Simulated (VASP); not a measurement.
# ZrMo2C3 (P4mm) in VASP: single point with PBE

Aim: the single point of ZrMo2C3 with PBE.

All numbers are computed with VASP 6.6.1; they aren't measurements. Logs are shortened: lines on timing, memory, paths and dates and some standing lists are left out, and cuts for length are marked.

**1. The cell of the first run**

The structure is tetragonal, space group P4mm (No. 99). Conventional cell: a = 3.837 Å, b = 3.837 Å, c = 5.490 Å, α = 90.00°, β = 90.00°, γ = 90.00°. Zr (site symmetry 4mm) has 8 C at 2.40 to 3.09 Å and 2 Mo at 2.64 to 2.85 Å within 3.2 Å. Within 3.1 Å of Mo (site symmetry 4mm) lie 8 C at 2.26 to 3.04 Å and 2 Zr at 2.64 to 2.85 Å and 4 Mo at 2.77 Å. Mo (site symmetry 4mm) has 5 C at 1.95 to 2.02 Å within 2.6 Å. C (site symmetry 4mm) has 1 Mo at 1.95 Å within 2.6 Å. Within 2.8 Å of C (site symmetry 2mm) lie 4 Mo at 2.02 to 2.26 Å and 2 Zr at 2.40 Å and 4 C at 2.71 Å.

The cell was generated, and may not be a known phase.

**2. Single point, PBE**

Input file INCAR:

```
SYSTEM = ZrMo2C3
PREC = Accurate
ENCUT = 600
EDIFF = 1E-6
ISMEAR = 0
SIGMA = 0.2
LREAL = .False.
LASPH = .True.
NELM = 120
ALGO = Normal
ISIF = 2
LWAVE = .False.
LCHARG = .True.
GGA = PE
LELF = .True.
LVHAR = .True.
NBANDS = 35
GGA_COMPAT = .False.
```

Input file KPOINTS:

```
Automatic mesh
0
Gamma
  4 4 3
  0 0 0
```

Input file POSCAR:

```
ZrMo2C3
1.0
    3.8369887170      0.0000000000      0.0000000000
    0.0000000000      3.8369887170      0.0000000000
    0.0000000000      0.0000000000      5.4897024464
Zr Mo C
1 2 3
Direct
    0.5000000000      0.5000000000      0.6630050326
    0.5000000000      0.5000000000      0.1814617260
    0.0000000000      0.0000000000      0.2872477419
    0.0000000000      0.0000000000      0.9329213914
    0.0000000000      0.5000000000      0.4001154190
    0.5000000000      0.0000000000      0.4001154190
```

Potentials or basis: VASP PAW PBE potentials, release 64 (Zr_sv, Mo_sv, C).

Started as:

```
cat potpaw_PBE.64/Zr_sv/POTCAR potpaw_PBE.64/Mo_sv/POTCAR potpaw_PBE.64/C/POTCAR > POTCAR
mpirun -np 1 vasp_std > vasp.out
```

OUTCAR:

```text
SYSTEM = ZrMo2C3
   PREC = Accurate
   ENCUT = 600
   EDIFF = 1E-6
   ISMEAR = 0
   LREAL = .False.
   LASPH = .True.
   NELM = 120
   ISIF = 2
   GGA = PE

 ion  position               nearest neighbor table
   1  0.500  0.500  0.663-   5 2.40   6 2.40   6 2.40   5 2.40   2 2.64   2 2.85   3 3.41   3 3.41
                             3 3.41   3 3.41
   2  0.500  0.500  0.181-   5 2.26   6 2.26   6 2.26   5 2.26   1 2.64   3 2.77   3 2.77   3 2.77
                             3 2.77   1 2.85
   3  0.000  0.000  0.287-   4 1.95   5 2.02   6 2.02   5 2.02   6 2.02   2 2.77   2 2.77   2 2.77
                             2 2.77   1 3.41   1 3.41   1 3.41   1 3.41
   4  0.000  0.000  0.933-   3 1.95
   5  0.000  0.500  0.400-   3 2.02   3 2.02   2 2.26   2 2.26   1 2.40   1 2.40
   6  0.500  0.000  0.400-   3 2.02   3 2.02   2 2.26   2 2.26   1 2.40   1 2.40

  LATTYP: Found a simple tetragonal cell.
 ALAT       =     3.8369887170
 C/A-ratio  =     1.4307319753

  Lattice vectors:

 A1 = (   3.8369887170,   0.0000000000,   0.0000000000)
 A2 = (   0.0000000000,   3.8369887170,   0.0000000000)
 A3 = (   0.0000000000,   0.0000000000,   5.4897024464)

Analysis of symmetry for initial positions (statically):
=====================================================================
 Subroutine PRICEL returns:
 Original cell was already a primitive cell.

 Routine SETGRP: Setting up the symmetry group for a
 simple tetragonal supercell.

 Subroutine GETGRP returns: Found  8 space group operations
 (whereof  8 operations were pure point group operations)
 out of a pool of 16 trial point group operations.

The static configuration has the point symmetry C_4v.

Analysis of symmetry for dynamics (positions and initial velocities):
=====================================================================
 Subroutine PRICEL returns:
 Original cell was already a primitive cell.

 Routine SETGRP: Setting up the symmetry group for a
 simple tetragonal supercell.

 Subroutine GETGRP returns: Found  8 space group operations
 (whereof  8 operations were pure point group operations)
 out of a pool of 16 trial point group operations.

The dynamic configuration has the point symmetry C_4v.

 Subroutine INISYM returns: Found  8 space group operations
 (whereof  8 operations are pure point group operations),
 and found     1 'primitive' translations

[... 89 lines left out ...]
   EDIFF  = 0.1E-05   stopping-criterion for ELM
   LREAL  =      F    real-space projection
   EDIFFG = 0.1E-04   stopping-criterion for IOM
   NSW    =      0    number of steps for IOM
   IBRION =     -1    ionic relax: 0-MD 1-quasi-New 2-CG
   NFREE  =      0    steps in history (QN), initial steepest desc. (CG)
   ISIF   =      2    stress and relaxation
   ISYM   =      2    0-nonsym 1-usesym 2-fastsym
   POTIM  = 0.5000    time-step for ionic-motion
   TEBEG  =    0.0;   TEEND  =   0.0 temperature during run
   PSTRESS=    0.0 pullay stress
   NELECT =      52.0000    total number of electrons
   NUPDOWN=      -1.0000    fix difference up-down
   EMIN   =  10.00;   EMAX   =-10.00  energy-range for DOS
   EFERMI =   0.00;   METHOD = LEGACY
   ISMEAR =     0;   SIGMA  =   0.20  broadening in eV -4-tet -1-fermi 0-gaus
   EFERMI_NEDOS =   21; number of points for ismear=-14 and -15
   IALGO  =     38    algorithm
   IMIX   =      4    mixing-type and parameters
     AMIX     =   0.40;   BMIX     =  1.00
     AMIX_MAG =   1.60;   BMIX_MAG =  1.00
  volume/ion in A,a.u.               =      13.47        90.90
  Fermi-wavevector in a.u.,A,eV,Ry     =   1.413294  2.670739 27.176294  1.997401
  Thomas-Fermi vector in A             =   2.534955
   LORBIT       =      0    0 simple, 1 ext, 2 COOP (PROOUT), +10 PAW based schemes
   GGA     = PE    functional components
   LHFCALC =     F    Hartree Fock is set to
   AEXX    =    0.0000 exact exchange contribution
   IVDW    =     0    specifies the selected vdW correction
   LEPSILON=     F    determine dielectric tensor
   LRPA    =     F    only Hartree local field effects (RPA)
 non-spin polarized calculation
 Gauss-broadening in eV      SIGMA  =   0.20
  energy-cutoff  :      600.00
  volume of cell :       80.82
 maximum number of plane-waves:      2725
 NGX is ok and might be reduce to    32

 number of electron      52.0000001 magnetization

 Free energy of the ion-electron system (eV)
  ---------------------------------------------------
  ext. energy  EPLUGINS =         0.00000000
  ---------------------------------------------------
  free energy    TOTEN  =       -54.41528309 eV

  energy without entropy =      -54.37727103  energy(sigma->0) =      -54.39627706

 E-fermi :   9.0692     XC(G=0): -11.8401

 val. band max:        8.9566386466   @ k =   0.5000   0.0000   0.3333
 cond. band min:       9.0845668214   @ k =   0.2500   0.2500   0.0000
 fundamental gap:      0.1279281748
 Fermi energy:         9.0691653499

 k-point     1 :       0.0000    0.0000    0.0000
  band No.  band energies     occupation
      1     -52.2323      2.00000
      2     -52.0317      2.00000
      3     -40.6212      2.00000
      4     -26.7252      2.00000
      5     -26.7252      2.00000
      6     -26.4041      2.00000
[... 445 lines left out ...]
     34      12.2878      0.00000
     35      13.3557      0.00000

------------------------ aborting loop because EDIFF is reached ----------------------------------------

  FORCE on cell =-STRESS in cart. coord.  units (eV):
  Direction    XX          YY          ZZ          XY          YZ          ZX
  --------------------------------------------------------------------------------------
  -------------------------------------------------------------------------------------
  Total        0.0652567      0.0652567      0.3662903      0.0000000      0.0000000      0.0000000
  in kB        1.2936171      1.2936171      7.2611630      0.0000000      0.0000000      0.0000000
  external PRESSURE =       3.2827991 kB  Pullay stress =       0.0000000 kB

 VOLUME and BASIS-vectors are now :
 -----------------------------------------------------------------------------
  energy-cutoff  :      600.00
  volume of cell :       80.82
      direct lattice vectors                 reciprocal lattice vectors
     3.836988717  0.000000000  0.000000000     0.260621043  0.000000000  0.000000000
     0.000000000  3.836988717  0.000000000     0.000000000  0.260621043  0.000000000
     0.000000000  0.000000000  5.489702446     0.000000000  0.000000000  0.182159235

 POSITION                                       TOTAL-FORCE (eV/Angst)
 -----------------------------------------------------------------------------------
      1.91849      1.91849      3.63970        -0.000000      0.000000      0.079917
      1.91849      1.91849      0.99617        -0.000000     -0.000000     -0.115021
      0.00000      0.00000      1.57690         0.000000     -0.000000     -0.022848
      0.00000      0.00000      5.12146        -0.000000     -0.000000      0.014858
      0.00000      1.91849      2.19651        -0.000000     -0.000000      0.021547
      1.91849      0.00000      2.19651        -0.000000     -0.000000      0.021547
 -----------------------------------------------------------------------------------
    total drift:                                0.000000     -0.000000      0.000178

  FREE ENERGIE OF THE ION-ELECTRON SYSTEM (eV)
  ---------------------------------------------------
  free  energy   TOTEN  =       -54.4152830937 eV

  energy  without entropy=      -54.3772710261  energy(sigma->0) =      -54.39627706
```

OSZICAR:

```text
N       E                     dE             d eps       ncg     rms          rms(c)
DAV:   1     0.552106700899E+03    0.55211E+03   -0.32392E+04   840   0.166E+03
DAV:   2    -0.308775133114E+02   -0.58298E+03   -0.56675E+03   924   0.461E+02
DAV:   3    -0.639419100185E+02   -0.33064E+02   -0.32601E+02  1340   0.953E+01
DAV:   4    -0.650852204604E+02   -0.11433E+01   -0.11390E+01  1168   0.133E+01
DAV:   5    -0.651232728720E+02   -0.38052E-01   -0.38033E-01  1194   0.221E+00    0.491E+01
DAV:   6    -0.562101893775E+02    0.89131E+01   -0.68298E+01   997   0.378E+01    0.125E+01
DAV:   7    -0.555828466087E+02    0.62734E+00   -0.26748E+01  1066   0.240E+01    0.115E+01
DAV:   8    -0.544947902392E+02    0.10881E+01   -0.59211E+00  1036   0.102E+01    0.662E+00
DAV:   9    -0.544221225161E+02    0.72668E-01   -0.62837E-01  1141   0.402E+00    0.108E+00
DAV:  10    -0.544160470840E+02    0.60754E-02   -0.75738E-02  1101   0.153E+00    0.696E-01
DAV:  11    -0.544160082887E+02    0.38795E-04   -0.20323E-02  1085   0.919E-01    0.232E-01
DAV:  12    -0.544153288684E+02    0.67942E-03   -0.23564E-03  1056   0.307E-01    0.126E-01
DAV:  13    -0.544152809512E+02    0.47917E-04   -0.10023E-03  1133   0.148E-01    0.348E-02
DAV:  14    -0.544152850321E+02   -0.40809E-05   -0.73083E-05  1248   0.401E-02    0.107E-02
DAV:  15    -0.544152836378E+02    0.13942E-05   -0.45784E-06   965   0.138E-02    0.380E-03
DAV:  16    -0.544152830937E+02    0.54412E-06   -0.74569E-07   527   0.524E-03
   1 F= -.54415283E+02 E0= -.54396277E+02  d E =-.380121E-01
```

Wall time 44 s (1 thread of Intel Xeon 8481C, shared host); peak memory 0.23 GiB.

Results:

```yaml
Free_energy: -54.4153 eV
Pressure: 0.3 GPa
Largest_force: 0.115 eV/Å
Band_gap_on_the_k_mesh: zero (bands 26 and 27 overlap by 0.12 eV)
```

Forces in eV/Å, atoms in the order of the input:
```
Zr   0.000  0.000  0.080
Mo   0.000  0.000 -0.115
Mo   0.000  0.000 -0.023
C    0.000  0.000  0.015
C    0.000  0.000  0.022
C    0.000  0.000  0.022
```

Stress tensor (GPa, compression positive):
```
0.13 0.00 0.00
0.00 0.13 0.00
0.00 0.00 0.73
```

Caveat: the k points lie up to 0.41 Å⁻¹ apart.

The gap in the log of VASP goes by the Fermi energy; the results here count the filled bands.